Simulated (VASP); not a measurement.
# ZnSe (F-43m) in VASP: single point with PBE

Aim: the single point of ZnSe with PBE.

Everything below comes from runs of VASP 6.6.1. Logs are shortened: lines on timing, memory, paths and dates and some standing lists are left out, and cuts for length are marked.

## 1. The cell of the first run

The structure is cubic, space group F-43m (No. 216). Conventional cell: a = 5.958 Å, b = 5.958 Å, c = 5.958 Å, α = 90.00°, β = 90.00°, γ = 90.00°. Within 3.4 Å of Zn (site symmetry -43m) lie 4 Se at 2.58 Å. Se (site symmetry -43m) has 4 Zn at 2.58 Å within 3.4 Å.

## 2. Single point, PBE (Mg replaced by Zn, lengths x 0.956, strained)

INCAR reads:

```
PREC = Accurate ; ENCUT = 520
EDIFF = 1E-6 ; ISMEAR = 0
SIGMA = 0.02 ; LREAL = False
LASPH = True ; NELM = 80
ALGO = Normal ; ISIF = 2
LWAVE = False ; LCHARG = False
GGA = PE ; NBANDS = 16
```

KPOINTS reads:

```
regular mesh
0
Gamma
  8 8 8
```

POSCAR reads:

```
ZnSe
1.0
    0.0000000000      2.9789982969      2.9789982969
    2.9789982969      0.0000000000      2.9789982969
    2.9789982969      2.9789982969      0.0000000000
Zn Se
1 1
Direct
    0.0000000000      0.0000000000      0.0000000000
    0.2500000000      0.2500000000      0.2500000000
```

Potentials or basis: VASP PAW PBE potentials, release 64 (Zn, Se).

Launch:

```bash
> cat potpaw_PBE.64/Zn/POTCAR potpaw_PBE.64/Se/POTCAR > POTCAR
> mpirun -np 1 vasp_std > vasp.out
```

OUTCAR:

```text
PREC = Accurate
   ENCUT = 520
   EDIFF = 1E-6
   ISMEAR = 0
   LREAL = False
   LASPH = True
   NELM = 80
   ISIF = 2
   GGA = PE

 ion  position               nearest neighbor table
   1  0.000  0.000  0.000-   2 2.58   2 2.58   2 2.58   2 2.58
   2  0.250  0.250  0.250-   1 2.58   1 2.58   1 2.58   1 2.58

  LATTYP: Found a face centered cubic cell.
 ALAT       =     5.9579965938

  Lattice vectors:

 A1 = (   0.0000000000,   2.9789982969,   2.9789982969)
 A2 = (   2.9789982969,   0.0000000000,   2.9789982969)
 A3 = (   2.9789982969,   2.9789982969,   0.0000000000)

Analysis of symmetry for initial positions (statically):
=====================================================================
 Subroutine PRICEL returns:
 Original cell was already a primitive cell.

 Routine SETGRP: Setting up the symmetry group for a
 face centered cubic supercell.

 Subroutine GETGRP returns: Found 24 space group operations
 (whereof 24 operations were pure point group operations)
 out of a pool of 48 trial point group operations.

The static configuration has the point symmetry T_d .

Analysis of symmetry for dynamics (positions and initial velocities):
=====================================================================
 Subroutine PRICEL returns:
 Original cell was already a primitive cell.

 Routine SETGRP: Setting up the symmetry group for a
 face centered cubic supercell.

 Subroutine GETGRP returns: Found 24 space group operations
 (whereof 24 operations were pure point group operations)
 out of a pool of 48 trial point group operations.

The dynamic configuration has the point symmetry T_d .

 Subroutine INISYM returns: Found 24 space group operations
 (whereof 24 operations are pure point group operations),
 and found     1 'primitive' translations

----------------------------------------------------------------------------------------

                                     Primitive cell

  volume of cell :      52.8738

  direct lattice vectors                    reciprocal lattice vectors
     0.000000000  2.978998297  2.978998297    -0.167841654  0.167841654  0.167841654
     2.978998297  0.000000000  2.978998297     0.167841654 -0.167841654  0.167841654
     2.978998297  2.978998297  0.000000000     0.167841654  0.167841654 -0.167841654

  length of vectors
     4.212939794  4.212939794  4.212939794     0.290710272  0.290710272  0.290710272

  position of ions in fractional coordinates (direct lattice)
     0.000000000  0.000000000  0.000000000
     0.250000000  0.250000000  0.250000000

  ion indices of the primitive-cell ions
   primitive index   ion index
                 1           1
                 2           2

----------------------------------------------------------------------------------------

 KPOINTS: regular mesh

Automatic generation of k-mesh.
 Grid dimensions read from file:
 generate k-points for:    8    8    8

 Generating k-lattice:

  Cartesian coordinates                     Fractional coordinates (reciprocal lattice)
    -0.020980207  0.020980207  0.020980207     0.125000000  0.000000000  0.000000000
     0.020980207 -0.020980207  0.020980207     0.000000000  0.125000000  0.000000000
     0.020980207  0.020980207 -0.020980207     0.000000000  0.000000000  0.125000000

  Length of vectors
     0.036338784  0.036338784  0.036338784

  Shift w.r.t. Gamma in fractional coordinates (k-lattice)
     0.000000000  0.000000000  0.000000000

 Subroutine IBZKPT returns following result:
 ===========================================

 Found     29 irreducible k-points:

 Following reciprocal coordinates:
            Coordinates               Weight
  0.000000  0.000000  0.000000      1.000000
  0.125000  0.000000  0.000000      8.000000
  0.250000  0.000000  0.000000      8.000000
  0.375000  0.000000  0.000000      8.000000
  0.500000  0.000000  0.000000      4.000000
  0.125000  0.125000  0.000000      6.000000
[... 16 lines left out ...]
  0.500000  0.250000  0.125000     48.000000
 -0.375000  0.250000  0.125000     24.000000
 [... further k-points ...]
   k-points           NKPTS =     29   k-points in BZ     NKDIM =     29   number of bands    NBANDS=     16
   number of dos      NEDOS =    301   number of ions     NIONS =      2
   total plane-waves  NPLWV =  32768
   dimension x,y,z NGX =    32 NGY =   32 NGZ =   32
   dimension x,y,z NGXF=    64 NGYF=   64 NGZF=   64
   ions per type =               1   1
   NGX,Y,Z   is equivalent  to a cutoff of  12.63, 12.63, 12.63 a.u.
   NGXF,Y,Z  is equivalent  to a cutoff of  25.25, 25.25, 25.25 a.u.
 SYSTEM =  unknown system
   PREC   = accura    normal or accurate (medium, high low for compatibility)
   ISTART =      0    job   : 0-new  1-cont  2-samecut
   ICHARG =      2    charge: 1-file 2-atom 10-const
   ISPIN  =      1    spin polarized calculation?
   LNONCOLLINEAR =      F non collinear calculations
   LSORBIT =      F    spin-orbit coupling
   LASPH  =      T    aspherical Exc in radial PAW
   ENCUT  =  520.0 eV  38.22 Ry    6.18 a.u.   7.83  7.83  7.83*2*pi/ulx,y,z
   NELM   =     80;   NELMIN=  2; NELMDL= -5     # of ELM steps
   EDIFF  = 0.1E-05   stopping-criterion for ELM
   LREAL  =      F    real-space projection
   EDIFFG = 0.1E-04   stopping-criterion for IOM
   NSW    =      0    number of steps for IOM
   IBRION =     -1    ionic relax: 0-MD 1-quasi-New 2-CG
   NFREE  =      0    steps in history (QN), initial steepest desc. (CG)
   ISIF   =      2    stress and relaxation
   ISYM   =      2    0-nonsym 1-usesym 2-fastsym
   POTIM  = 0.5000    time-step for ionic-motion
   TEBEG  =    0.0;   TEEND  =   0.0 temperature during run
   PSTRESS=    0.0 pullay stress
   NELECT =      18.0000    total number of electrons
   NUPDOWN=      -1.0000    fix difference up-down
   EMIN   =  10.00;   EMAX   =-10.00  energy-range for DOS
   EFERMI =   0.00;   METHOD = LEGACY
   ISMEAR =     0;   SIGMA  =   0.02  broadening in eV -4-tet -1-fermi 0-gaus
   EFERMI_NEDOS =   21; number of points for ismear=-14 and -15
   IALGO  =     38    algorithm
   IMIX   =      4    mixing-type and parameters
     AMIX     =   0.40;   BMIX     =  1.00
     AMIX_MAG =   1.60;   BMIX_MAG =  1.00
  volume/ion in A,a.u.               =      26.44       178.41
  Fermi-wavevector in a.u.,A,eV,Ry     =   1.143103  2.160152 17.778525  1.306685
  Thomas-Fermi vector in A             =   2.279799
   LORBIT       =      0    0 simple, 1 ext, 2 COOP (PROOUT), +10 PAW based schemes
   GGA     = PE    functional components
   LHFCALC =     F    Hartree Fock is set to
   AEXX    =    0.0000 exact exchange contribution
   IVDW    =     0    specifies the selected vdW correction
   LEPSILON=     F    determine dielectric tensor
   LRPA    =     F    only Hartree local field effects (RPA)
 non-spin polarized calculation
 Gauss-broadening in eV      SIGMA  =   0.02
  energy-cutoff  :      520.00
  volume of cell :       52.87
 maximum number of plane-waves:      1436
   NGX = 15   NGY = 15   NGZ = 15

 number of electron      17.9999985 magnetization

 Free energy of the ion-electron system (eV)
  ---------------------------------------------------
  ext. energy  EPLUGINS =         0.00000000
  ---------------------------------------------------
  free energy    TOTEN  =        -5.93725322 eV

  energy without entropy =       -5.93725322  energy(sigma->0) =       -5.93725322

 E-fermi :   0.5834     XC(G=0):  -8.6544

 val. band max:        0.4407828137   @ k =   0.0000   0.0000   0.0000
 cond. band min:       1.1639172895   @ k =   0.0000   0.0000   0.0000
 fundamental gap:      0.7231344758
 Fermi energy:         0.5833840047

 k-point     1 :       0.0000    0.0000    0.0000
  band No.  band energies     occupation
      1     -11.9719      2.00000
      2      -5.6711      2.00000
      3      -5.6711      2.00000
      4      -5.6711      2.00000
      5      -5.4222      2.00000
      6      -5.4222      2.00000
[... 8 lines left out ...]
     15      11.5788      0.00000
     16      11.5788      0.00000

 k-point     2 :       0.1250    0.0000    0.0000
  band No.  band energies     occupation
      1     -11.8981      2.00000
      2      -5.6601      2.00000
      3      -5.6601      2.00000
      4      -5.6580      2.00000
      5      -5.4229      2.00000
      6      -5.4229      2.00000
[... 8 lines left out ...]
     15      10.9110      0.00000
     16      10.9110      0.00000

 k-point     3 :       0.2500    0.0000    0.0000
  band No.  band energies     occupation
      1     -11.7095      2.00000
      2      -5.6360      2.00000
      3      -5.6360      2.00000
      4      -5.5967      2.00000
      5      -5.4217      2.00000
      6      -5.4217      2.00000
[... 8 lines left out ...]
     15      10.6781      0.00000
     16      10.8566      0.00000

 k-point     4 :       0.3750    0.0000    0.0000
  band No.  band energies     occupation
      1     -11.5037      2.00000
      2      -5.6164      2.00000
      3      -5.6164      2.00000
      4      -5.4470      2.00000
      5      -5.4148      2.00000
      6      -5.4148      2.00000
[... 8 lines left out ...]
     15      11.5996      0.00000
     16      11.5996      0.00000

 k-point     5 :       0.5000    0.0000    0.0000
  band No.  band energies     occupation
      1     -11.4125      2.00000
      2      -5.6100      2.00000
      3      -5.6100      2.00000
      4      -5.4100      2.00000
      5      -5.4100      2.00000
      6      -5.3116      2.00000
[... 8 lines left out ...]
     15      12.9204      0.00000
     16      12.9204      0.00000

 k-point     6 :       0.1250    0.1250    0.0000
  band No.  band energies     occupation
      1     -11.8735      2.00000
      2      -5.6667      2.00000
      3      -5.6500      2.00000
      4      -5.6500      2.00000
      5      -5.4292      2.00000
      6      -5.4175      2.00000
[... 8 lines left out ...]
     15      10.9925      0.00000
     16      11.7854      0.00000

 k-point     7 :       0.2500    0.1250    0.0000
  band No.  band energies     occupation
      1     -11.7228      2.00000
      2      -5.6461      2.00000
      3      -5.6244      2.00000
      4      -5.6129      2.00000
      5      -5.4321      2.00000
      6      -5.4132      2.00000
[... 8 lines left out ...]
     15      11.6695      0.00000
     16      11.9582      0.00000

 k-point     8 :       0.3750    0.1250    0.0000
  band No.  band energies     occupation
      1     -11.5203      2.00000
      2      -5.6190      2.00000
      3      -5.6019      2.00000
      4      -5.5098      2.00000
      5      -5.4160      2.00000
      6      -5.4084      2.00000
[... 8 lines left out ...]
     15      11.7779      0.00000
     16      12.2782      0.00000

 k-point     9 :       0.5000    0.1250    0.0000
  band No.  band energies     occupation
      1     -11.3872      2.00000
      2      -5.6061      2.00000
      3      -5.5942      2.00000
      4      -5.4303      2.00000
      5      -5.4086      2.00000
      6      -5.3148      2.00000
[... 8 lines left out ...]
     15      12.1806      0.00000
     16      12.9435      0.00000
[... 172 lines left out ...]
 k-point    19 :       0.5000    0.3750    0.0000
  band No.  band energies     occupation
      1     -11.2549      2.00000
      2      -5.5881      2.00000
      3      -5.5165      2.00000
      4      -5.5021      2.00000
      5      -5.3955      2.00000
      6      -5.3008      2.00000
[... 8 lines left out ...]
     15      13.4636      0.00000
     16      13.7098      0.00000

 k-point    20 :      -0.3750    0.3750    0.0000
  band No.  band energies     occupation
      1     -11.2395      2.00000
      2      -5.5847      2.00000
      3      -5.5295      2.00000
      4      -5.4684      2.00000
      5      -5.4071      2.00000
      6      -5.2436      2.00000
[... 8 lines left out ...]
     15      12.0363      0.00000
     16      14.5391      0.00000

 k-point    21 :       0.5000    0.5000    0.0000
  band No.  band energies     occupation
      1     -11.2251      2.00000
      2      -5.5923      2.00000
      3      -5.5014      2.00000
      4      -5.5014      2.00000
      5      -5.3901      2.00000
      6      -5.2935      2.00000
[... 8 lines left out ...]
     15      13.9093      0.00000
     16      13.9724      0.00000

 k-point    22 :       0.3750    0.2500    0.1250
  band No.  band energies     occupation
      1     -11.5639      2.00000
      2      -5.6209      2.00000
      3      -5.5983      2.00000
      4      -5.5601      2.00000
      5      -5.4288      2.00000
      6      -5.4053      2.00000
[... 8 lines left out ...]
     15      12.1958      0.00000
     16      13.0556      0.00000

 k-point    23 :       0.5000    0.2500    0.1250
  band No.  band energies     occupation
      1     -11.3940      2.00000
      2      -5.5963      2.00000
      3      -5.5814      2.00000
      4      -5.4711      2.00000
      5      -5.4121      2.00000
      6      -5.3621      2.00000
[... 8 lines left out ...]
     15      12.3471      0.00000
     16      13.4556      0.00000

 k-point    24 :      -0.3750    0.2500    0.1250
  band No.  band energies     occupation
      1     -11.3198      2.00000
      2      -5.5918      2.00000
      3      -5.5730      2.00000
      4      -5.4377      2.00000
      5      -5.4158      2.00000
      6      -5.2758      2.00000
[... 8 lines left out ...]
     15      12.5987      0.00000
     16      13.3388      0.00000

 [... further k-points ...]
[... 5 lines left out ...]
  --------------------------------------------------------------------------------------
  -------------------------------------------------------------------------------------
  Total       -1.6187164     -1.6187164     -1.6187164      0.0000000      0.0000000      0.0000000
  in kB      -49.0501793    -49.0501793    -49.0501793      0.0000000      0.0000000      0.0000000
  external PRESSURE =     -49.0501793 kB  Pullay stress =       0.0000000 kB

 VOLUME and BASIS-vectors are now :
 -----------------------------------------------------------------------------
  energy-cutoff  :      520.00
  volume of cell :       52.87
      direct lattice vectors                 reciprocal lattice vectors
     0.000000000  2.978998297  2.978998297    -0.167841654  0.167841654  0.167841654
     2.978998297  0.000000000  2.978998297     0.167841654 -0.167841654  0.167841654
     2.978998297  2.978998297  0.000000000     0.167841654  0.167841654 -0.167841654

 POSITION                                       TOTAL-FORCE (eV/Angst)
 -----------------------------------------------------------------------------------
      0.00000      0.00000      0.00000         0.000000     -0.000000      0.000000
      1.48950      1.48950      1.48950        -0.000000      0.000000     -0.000000
 -----------------------------------------------------------------------------------
    total drift:                               -0.000001     -0.000001     -0.000001

  FREE ENERGIE OF THE ION-ELECTRON SYSTEM (eV)
  ---------------------------------------------------
  free  energy   TOTEN  =        -5.9372532169 eV

  energy  without entropy=       -5.9372532169  energy(sigma->0) =       -5.93725322
```

It took 28 s on 1 thread of Intel Xeon 8259CL, shared host; peak memory 0.18 GiB.

Results:

| Item | Value |
| --- | --- |
| Free energy | -5.9373 eV |
| Pressure | -4.9 GPa |
| Band gap on the k mesh | 0.72 eV |

Levels at points of the mesh, in eV from the valence-band top:
| k point | band 5 | band 6 | band 7 | band 8 | band 9 | band 10 | band 11 | band 12 | band 13 | band 14 |
| --- | --- | --- | --- | --- | --- | --- | --- | --- | --- | --- |
| (0.00, 0.00, 0.00) | -5.86 | -5.86 | 0.00 | 0.00 | 0.00 | 0.72 | 5.81 | 5.81 | 5.81 | 9.35 |
| (0.50, 0.00, 0.00) | -5.85 | -5.75 | -4.35 | -0.67 | -0.67 | 2.27 | 6.37 | 6.37 | 8.06 | 10.35 |
| (0.50, 0.50, 0.00) | -5.83 | -5.73 | -4.13 | -1.70 | -1.70 | 3.29 | 3.39 | 9.74 | 10.24 | 10.24 |

Caveat: the cell differs from its parent crystal (Mg replaced by Zn, lengths x 0.956, strained); the cell stands under tension.
